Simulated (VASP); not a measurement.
# Al48O71 (a cell with a defect) in VASP: further runs, part 2 of 2

VASP 6.6.1. Earlier steps stand in the parts before.

### Step 3. Relaxation of the atoms, PBEsol

INCAR reads:

```
ALGO = Normal
EDIFF = 1E-7
EDIFFG = -0.03
ENCUT = 520
GGA = PS
GGA_COMPAT = F
IBRION = 2
ISIF = 2
ISMEAR = -1
ISYM = -1
KPAR = 1
LASPH = T
LCHARG = F
LREAL = Auto
LWAVE = F
NELM = 120
NELMIN = 4
NSW = 100
PREC = Accurate
SIGMA = 0.05
```

KPOINTS reads:

```
explicit points
1
Reciprocal
  0.25000000   0.25000000   0.25000000 1
```

POSCAR is that of step 2.

Potentials or basis: VASP PAW PBE potentials, release 64 (Al, O).

Run with:

```
cat potpaw_PBE.64/Al/POTCAR potpaw_PBE.64/O/POTCAR > POTCAR
mpirun -np 8 vasp_std > vasp.out
```

OUTCAR:

```text
EDIFF = 1E-7
   EDIFFG = -0.03
   ENCUT = 520
   GGA = PS
   IBRION = 2
   ISIF = 2
   ISMEAR = -1
   ISYM = -1
   LASPH = T
   LREAL = Auto
   NELM = 120
   NELMIN = 4
   NSW = 100
   PREC = Accurate

 ion  position               nearest neighbor table
   1  0.333  0.167  0.184-  49 1.87  59 1.88  61 1.90  88 1.95  53 1.96  65 1.98  41 2.67  24 2.77
                            23 2.80  21 2.81  11 3.20   9 3.24  10 3.24
   2  0.335  0.670  0.185-  62 1.85  60 1.87  50 1.87  66 1.94  89 1.95  54 2.00  42 2.64  23 2.78
                            24 2.83  22 2.83  10 3.18  12 3.22   9 3.24
   3  0.833  0.167  0.183-  63 1.86  51 1.86  57 1.88  90 1.93  67 1.98  55 2.00  43 2.62  22 2.78
                            23 2.78  21 2.83   9 3.24  12 3.25  11 3.25
   4  0.833  0.670  0.187-  64 1.84  52 1.85  58 1.88  68 1.98  91 2.01  56 2.03  44 2.66  21 2.73
                            24 2.81  22 2.84  12 3.19  10 3.22  11 3.25
   5  0.165  0.334  0.018-  54 1.88  65 1.88  90 1.89 116 1.92  80 1.96 104 2.00  45 2.60  43 2.79
                            41 2.80  42 2.82  22 3.21  24 3.25  21 3.29
   6  0.167  0.834  0.020-  91 1.84  53 1.85  66 1.90 117 1.95  81 1.97 105 1.98  46 2.68  42 2.80
                            41 2.82  44 2.83  21 3.21  23 3.23  22 3.23
   7  0.669  0.335  0.016-  56 1.85  67 1.86  88 1.90  82 1.95 106 1.96 118 1.98  47 2.61  44 2.76
                            43 2.80  41 2.81  22 3.21  24 3.24  23 3.25
   8  0.667  0.833  0.016-  55 1.85  68 1.86  89 1.89  83 1.92 107 1.94 119 1.95  48 2.64  44 2.77
                            43 2.77  42 2.78  21 3.24  23 3.26  24 3.28
   9  0.167  0.334  0.314-  61 1.83  50 1.86  57 1.88 100 1.93  76 1.96  72 1.99  13 2.67  18 2.79
[... 148 lines left out ...]
 118  0.665  0.489  0.917-  44 1.84  32 1.86   7 1.98  47 2.00
 119  0.667  0.985  0.916-  43 1.86  31 1.88   8 1.95  48 1.96

IMPORTANT INFORMATION: All symmetrisations will be switched off!
NOSYMM: (Re-)initialisation of all symmetry stuff for point group C_1.

----------------------------------------------------------------------------------------

                                     Primitive cell

  volume of cell :    1027.4000

  direct lattice vectors                    reciprocal lattice vectors
     9.547862000  0.000000000  0.000000000     0.104735489  0.060469063  0.000000000
    -4.773931000  8.268691000  0.000000000     0.000000000  0.120938127  0.000000000
     0.000000000  0.000000000 13.013576000     0.000000000  0.000000000  0.076842829

  length of vectors
     9.547862000  9.547861962 13.013576000     0.120938126  0.120938127  0.076842829

  position of ions in fractional coordinates (direct lattice)
     0.333170000  0.166509000  0.184447000
     0.335003000  0.669915000  0.184768000
     0.832877000  0.167318000  0.183256000
     0.833159000  0.670393000  0.187175000
     0.164903000  0.333608000  0.017511000
     0.167281000  0.834463000  0.019757000
[... 111 lines left out ...]
     0.664779000  0.489065000  0.916582000
     0.666776000  0.985213000  0.916414000

  ion indices of the primitive-cell ions
   primitive index   ion index
                 1           1
                 2           2
                 3           3
                 4           4
                 5           5
                 6           6
[... 101 lines left out ...]
               108         108
               109         109
   k-points           NKPTS =      1   k-points in BZ     NKDIM =      1   number of bands    NBANDS=    352
   number of dos      NEDOS =    301   number of ions     NIONS =    119
   total plane-waves  NPLWV = 508032
   dimension x,y,z NGX =    72 NGY =   72 NGZ =   98
   dimension x,y,z NGXF=   144 NGYF=  144 NGZF=  196
   ions per type =              48  71
   NGX,Y,Z   is equivalent  to a cutoff of  12.54, 12.54, 12.52 a.u.
   NGXF,Y,Z  is equivalent  to a cutoff of  25.07, 25.07, 25.04 a.u.
 SYSTEM =  unknown system
   PREC   = accura    normal or accurate (medium, high low for compatibility)
   ISTART =      0    job   : 0-new  1-cont  2-samecut
   ICHARG =      2    charge: 1-file 2-atom 10-const
   ISPIN  =      1    spin polarized calculation?
   LNONCOLLINEAR =      F non collinear calculations
   LSORBIT =      F    spin-orbit coupling
   LASPH  =      T    aspherical Exc in radial PAW
   ENCUT  =  520.0 eV  38.22 Ry    6.18 a.u.  17.75 17.75 24.20*2*pi/ulx,y,z
   NELM   =    120;   NELMIN=  4; NELMDL= -5     # of ELM steps
   EDIFF  = 0.1E-06   stopping-criterion for ELM
   LREAL  =      T    real-space projection
   EDIFFG = -.3E-01   stopping-criterion for IOM
   NSW    =    100    number of steps for IOM
   IBRION =      2    ionic relax: 0-MD 1-quasi-New 2-CG
   NFREE  =      1    steps in history (QN), initial steepest desc. (CG)
   ISIF   =      2    stress and relaxation
   ISYM   =     -1    0-nonsym 1-usesym 2-fastsym
   POTIM  = 0.5000    time-step for ionic-motion
   TEBEG  =    0.0;   TEEND  =   0.0 temperature during run
   PSTRESS=    0.0 pullay stress
   NELECT =     570.0000    total number of electrons
   NUPDOWN=      -1.0000    fix difference up-down
   EMIN   =  10.00;   EMAX   =-10.00  energy-range for DOS
   EFERMI =   0.00;   METHOD = LEGACY
   ISMEAR =    -1;   SIGMA  =   0.05  broadening in eV -4-tet -1-fermi 0-gaus
   EFERMI_NEDOS =   21; number of points for ismear=-14 and -15
   IALGO  =     38    algorithm
   IMIX   =      4    mixing-type and parameters
     AMIX     =   0.40;   BMIX     =  1.00
     AMIX_MAG =   1.60;   BMIX_MAG =  1.00
  volume/ion in A,a.u.               =       8.63        58.26
  Fermi-wavevector in a.u.,A,eV,Ry     =   1.345199  2.542058 24.620571  1.809561
  Thomas-Fermi vector in A             =   2.473131
   LORBIT       =      0    0 simple, 1 ext, 2 COOP (PROOUT), +10 PAW based schemes
   GGA     = PS    functional components
   LHFCALC =     F    Hartree Fock is set to
   AEXX    =    0.0000 exact exchange contribution
   IVDW    =     0    specifies the selected vdW correction
   LEPSILON=     F    determine dielectric tensor
   LRPA    =     F    only Hartree local field effects (RPA)
 conjugate gradient relaxation of ions
 non-spin polarized calculation
  energy-cutoff  :      520.00
  volume of cell :     1027.40
 maximum number of plane-waves:     27659
 NGX is ok and might be reduce to    70

--------------------------------------- Ionic step        1  -------------------------------------------

 number of electron     569.9999987 magnetization

 Free energy of the ion-electron system (eV)
  ---------------------------------------------------
  ext. energy  EPLUGINS =         0.00000000
  ---------------------------------------------------
  free energy    TOTEN  =      -930.56326565 eV

  energy without entropy =     -930.56326565  energy(sigma->0) =     -930.56326565

------------------------ aborting loop because EDIFF is reached ----------------------------------------

  FORCE on cell =-STRESS in cart. coord.  units (eV):
  Direction    XX          YY          ZZ          XY          YZ          ZX
  --------------------------------------------------------------------------------------
  -------------------------------------------------------------------------------------
  Total       -0.5462713      4.5516422      4.4517505      1.7280741      0.2247705     -0.6274188
  in kB       -0.8518820      7.0980515      6.9422755      2.6948426      0.3505181     -0.9784274
  external PRESSURE =       4.3961484 kB  Pullay stress =       0.0000000 kB
[... 440 lines left out ...]
  FREE ENERGIE OF THE ION-ELECTRON SYSTEM (eV)
  ---------------------------------------------------
  free  energy   TOTEN  =      -931.7154805159 eV

  energy  without entropy=     -931.7154805158  energy(sigma->0) =     -931.71548052

[... ionic steps 4 to 11 ...]

--------------------------------------- Ionic step       12  -------------------------------------------

 number of electron     569.9999857 magnetization

------------------------ aborting loop because EDIFF is reached ----------------------------------------
[... 301 lines left out ...]
--------------------------------------- Ionic step       14  -------------------------------------------

 number of electron     569.9999857 magnetization

 Free energy of the ion-electron system (eV)
  ---------------------------------------------------
  ext. energy  EPLUGINS =         0.00000000
  ---------------------------------------------------
  free energy    TOTEN  =      -931.97931545 eV

  energy without entropy =     -931.97931545  energy(sigma->0) =     -931.97931545

 E-fermi :   9.4869     XC(G=0): -11.8728

 val. band max:        8.2958911230   @ k =   0.2500   0.2500   0.2500
 cond. band min:      12.6947789306   @ k =   0.2500   0.2500   0.2500
 fundamental gap:      4.3988878076
 Fermi energy:         9.4869488438

 k-point     1 :       0.2500    0.2500    0.2500
  band No.  band energies     occupation
      1     -12.9885      2.00000
      2     -12.7683      2.00000
      3     -12.7233      2.00000
      4     -12.6931      2.00000
      5     -12.5136      2.00000
      6     -12.4853      2.00000
[... 289 lines left out ...]
    296      15.0891      0.00000
    297      15.1074      0.00000
 [bands above 297 left out]

------------------------ aborting loop because EDIFF is reached ----------------------------------------

  FORCE on cell =-STRESS in cart. coord.  units (eV):
  Direction    XX          YY          ZZ          XY          YZ          ZX
  --------------------------------------------------------------------------------------
  -------------------------------------------------------------------------------------
  Total       -1.4445132     -0.3526232     -0.6780855      0.8913956     -0.4616562      0.7609960
  in kB       -2.2526439     -0.5498978     -1.0574394      1.3900855     -0.7199291      1.1867340
  external PRESSURE =      -1.2866604 kB  Pullay stress =       0.0000000 kB
[... 134 lines left out ...]
  FREE ENERGIE OF THE ION-ELECTRON SYSTEM (eV)
  ---------------------------------------------------
  free  energy   TOTEN  =      -931.9793154495 eV

  energy  without entropy=     -931.9793154494  energy(sigma->0) =     -931.97931545

 reached required accuracy - stopping structural energy minimisation
```

Wall time 24 min (8 MPI ranks of Intel Xeon Platinum 8488C (Sapphire Rapids), shared host); peak memory 0.35 GiB.

What came out:

| Quantity | Value |
| --- | --- |
| Free energy | -931.9793 eV |
| Energy gained by relaxing | 11.9 meV/atom |
| Ionic steps | 14 |
| Pressure after relaxing | -0.1 GPa |
| Largest force after relaxing | 0.030 eV/Å |
| Band gap on the k mesh | 4.40 eV |

Forces in eV/Å, atoms in the order of the input:
```
Al   0.002  0.006  0.007
Al   0.003  0.002 -0.019
Al   0.007  0.000  0.006
Al  -0.014  0.008 -0.002
Al  -0.007 -0.007 -0.012
Al   0.004 -0.001 -0.009
Al   0.004 -0.006  0.012
Al   0.001  0.002 -0.011
Al   0.009  0.003  0.002
Al  -0.009  0.016 -0.005
Al  -0.002  0.001 -0.009
Al   0.000  0.004  0.004
Al   0.002 -0.016 -0.007
Al  -0.004  0.010  0.007
Al  -0.002 -0.016 -0.009
Al  -0.003  0.008  0.005
Al   0.001  0.020  0.016
Al  -0.009 -0.015  0.005
Al   0.002  0.008  0.005
Al  -0.004 -0.005 -0.003
Al   0.001  0.015  0.000
Al  -0.006  0.001 -0.006
Al   0.001  0.008 -0.007
Al  -0.003 -0.008 -0.004
Al  -0.009  0.010 -0.003
Al   0.008 -0.006  0.006
Al   0.002 -0.006  0.001
Al   0.003 -0.005 -0.014
Al   0.005  0.008 -0.002
Al   0.022 -0.008  0.004
Al   0.004 -0.005  0.009
Al  -0.006 -0.009  0.006
Al  -0.014 -0.007 -0.001
Al   0.007 -0.007  0.011
Al   0.012 -0.003  0.010
Al   0.006  0.010 -0.002
Al  -0.010  0.006 -0.004
Al   0.008 -0.003  0.011
Al  -0.003 -0.006  0.000
Al  -0.010  0.017  0.006
Al  -0.001  0.010 -0.003
Al   0.010  0.001 -0.002
Al   0.006 -0.009 -0.002
Al  -0.009 -0.001 -0.012
Al   0.008 -0.001  0.013
Al   0.006  0.013  0.002
Al   0.001 -0.010 -0.008
Al   0.000  0.005 -0.001
O   -0.005 -0.007 -0.001
O   -0.010  0.001 -0.007
O   -0.008 -0.009  0.012
O    0.003  0.005  0.001
O    0.001 -0.004  0.002
O    0.010  0.015  0.007
O   -0.004  0.000  0.005
O    0.001  0.003  0.002
O   -0.007  0.006 -0.009
O    0.000  0.002  0.008
O   -0.006  0.008  0.002
O   -0.004 -0.007 -0.004
O   -0.001 -0.002 -0.009
O   -0.011 -0.005  0.010
O    0.008  0.012  0.011
O    0.002  0.003 -0.004
O   -0.004 -0.004  0.005
O   -0.003  0.007  0.009
O   -0.003  0.001  0.009
O    0.006  0.006 -0.003
O    0.011  0.001 -0.001
O    0.002 -0.004 -0.001
O   -0.005 -0.007 -0.005
O   -0.004 -0.006  0.005
O    0.006 -0.001 -0.004
O   -0.001 -0.002  0.016
O    0.005  0.002 -0.009
O   -0.013  0.023 -0.012
O    0.009 -0.002  0.010
O   -0.013  0.001 -0.003
O    0.004  0.002  0.000
O   -0.004 -0.004  0.010
O    0.002  0.006 -0.001
O    0.015 -0.002 -0.003
O    0.005 -0.005 -0.016
O   -0.008  0.004 -0.007
O    0.005 -0.008  0.003
O    0.012  0.005 -0.005
O   -0.003 -0.006 -0.006
O   -0.010  0.000  0.005
O   -0.004  0.007  0.013
O   -0.001  0.002  0.005
O    0.004  0.000 -0.001
O    0.011 -0.016 -0.014
O    0.010 -0.010  0.001
O   -0.008 -0.003  0.001
O    0.002 -0.009  0.008
O    0.011  0.000  0.009
O    0.004 -0.008  0.004
O   -0.017  0.003  0.002
O   -0.007  0.009 -0.004
O   -0.007  0.006 -0.007
O   -0.002 -0.003 -0.001
O   -0.003  0.000  0.010
O   -0.014  0.005  0.000
O   -0.002 -0.006 -0.007
O   -0.002  0.003 -0.004
O   -0.001 -0.002 -0.007
O    0.002 -0.003 -0.007
O    0.006 -0.008  0.008
O    0.003  0.002 -0.008
O   -0.001 -0.001  0.003
O    0.016  0.000 -0.002
O    0.005 -0.004 -0.018
O   -0.008 -0.009 -0.001
O   -0.013  0.008  0.014
O    0.011 -0.005 -0.007
O   -0.009  0.007  0.000
O    0.010 -0.011 -0.014
O    0.006 -0.002  0.006
O    0.002 -0.011  0.007
```

Step by step:
```tsv
step	energy change (eV)	largest force (eV/Å)	pressure (GPa)
1	0.0000	1.4920	0.44
2	-0.9954	0.9630	0.01
3	-1.1522	0.5517	-0.01
4	-1.3180	0.3905	-0.07
5	-1.3310	0.3142	-0.07
6	-1.3861	0.1753	-0.09
7	-1.3862	0.1799	-0.09
8	-1.4033	0.1260	-0.11
9	-1.4033	0.1242	-0.11
10	-1.4111	0.0695	-0.11
11	-1.4114	0.0699	-0.12
12	-1.4147	0.0434	-0.12
13	-1.4148	0.0399	-0.13
14	-1.4160	0.0295	-0.13
```

Final structure:
```
Al O
1.0
     9.54786    0.00000    0.00000
    -4.77393    8.26869    0.00000
     0.00000    0.00000   13.01358
Al O
48 71
Direct
  0.33328 0.16672 0.18527
  0.33327 0.66661 0.18535
  0.83323 0.16696 0.18525
  0.83299 0.66620 0.18544
  0.16677 0.33335 0.01851
  0.16651 0.83330 0.01873
  0.66639 0.33340 0.01855
  0.66657 0.83324 0.01869
  0.16639 0.33319 0.31459
  0.16683 0.83354 0.31430
  0.66619 0.33272 0.31587
  0.66656 0.83386 0.31433
  0.16625 0.33327 0.51873
  0.16696 0.83354 0.51846
  0.66619 0.34262 0.52309
  0.66623 0.83347 0.51843
  0.99972 0.00027 0.35185
  0.00015 0.50004 0.35187
  0.50030 0.00079 0.35221
  0.49971 0.50015 0.35195
  0.99979 0.99984 0.14777
  0.99985 0.49996 0.14785
  0.49990 0.00005 0.14791
  0.49992 0.49987 0.14791
  0.00000 0.00037 0.64796
  0.00000 0.49985 0.64796
  0.49970 0.99994 0.64773
  0.50836 0.49966 0.64376
  0.00008 0.00025 0.85214
  0.00027 0.50006 0.85204
  0.49987 0.99998 0.85183
  0.49947 0.49985 0.85072
  0.33318 0.16683 0.68531
  0.33424 0.66506 0.68530
  0.83301 0.16669 0.68518
  0.83433 0.66785 0.68581
  0.33324 0.16666 0.48120
  0.33314 0.66657 0.48107
  0.83133 0.16773 0.48102
  0.83448 0.66798 0.48052
  0.33324 0.16670 0.98113
  0.33339 0.66666 0.98109
  0.83330 0.16683 0.98111
  0.83300 0.66648 0.98115
  0.16728 0.33385 0.81411
  0.16684 0.83321 0.81450
  0.66665 0.33323 0.81460
  0.66658 0.83365 0.81460
  0.15274 0.00005 0.24984
  0.15285 0.50004 0.25004
  0.65294 0.00027 0.24975
  0.65265 0.49972 0.25022
  0.33323 0.01375 0.08325
  0.33321 0.51372 0.08331
  0.83326 0.01376 0.08320
  0.83315 0.51371 0.08320
  0.99974 0.15279 0.24991
  0.00007 0.65299 0.24987
  0.49971 0.15287 0.24996
  0.50011 0.65306 0.25005
  0.34687 0.34714 0.24991
  0.34715 0.84709 0.24989
  0.84689 0.34730 0.25006
  0.84681 0.84685 0.25011
  0.18033 0.16663 0.08319
  0.18029 0.66652 0.08316
  0.68039 0.16673 0.08309
  0.68027 0.66654 0.08333
  0.17956 0.01316 0.58319
  0.18027 0.51379 0.58319
  0.68018 0.01385 0.58321
  0.16644 0.18045 0.41650
  0.16624 0.68052 0.41677
  0.66587 0.18144 0.41661
  0.66633 0.67978 0.41732
  0.01333 0.33329 0.41669
  0.01400 0.83387 0.41645
  0.51317 0.33411 0.41684
  0.51362 0.83332 0.41638
  0.01371 0.18062 0.91643
  0.01351 0.68029 0.91637
  0.51361 0.18034 0.91655
  0.51393 0.68049 0.91642
  0.99981 0.34717 0.74998
  0.00036 0.84752 0.74986
  0.50047 0.34657 0.74978
  0.49998 0.84692 0.74979
  0.48616 0.31954 0.08324
  0.48616 0.81953 0.08318
  0.98620 0.31963 0.08321
  0.98599 0.81938 0.08328
  0.48547 0.16664 0.58354
  0.48679 0.66631 0.58290
  0.98557 0.16678 0.58330
  0.98431 0.66573 0.58325
  0.33271 0.31900 0.58307
  0.33333 0.81920 0.58311
  0.83278 0.32043 0.58350
  0.83209 0.81762 0.58314
  0.31920 0.48625 0.41652
  0.31936 0.98622 0.41659
  0.81962 0.48762 0.41665
  0.81925 0.98628 0.41681
  0.31962 0.33332 0.91652
  0.31943 0.83326 0.91653
  0.81956 0.33359 0.91644
  0.81959 0.83347 0.91659
  0.34691 0.99991 0.74983
  0.34798 0.49944 0.74971
  0.84701 0.99977 0.74961
  0.84624 0.49995 0.74919
  0.15274 0.15282 0.74996
  0.15293 0.65279 0.74961
  0.65284 0.15273 0.74990
  0.65401 0.65310 0.74977
  0.16680 0.48628 0.91650
  0.16651 0.98615 0.91666
  0.66640 0.48625 0.91627
  0.66671 0.98641 0.91642
```

Caveat: the PAW data sets were made with another functional, which shifts forces and pressure a little.
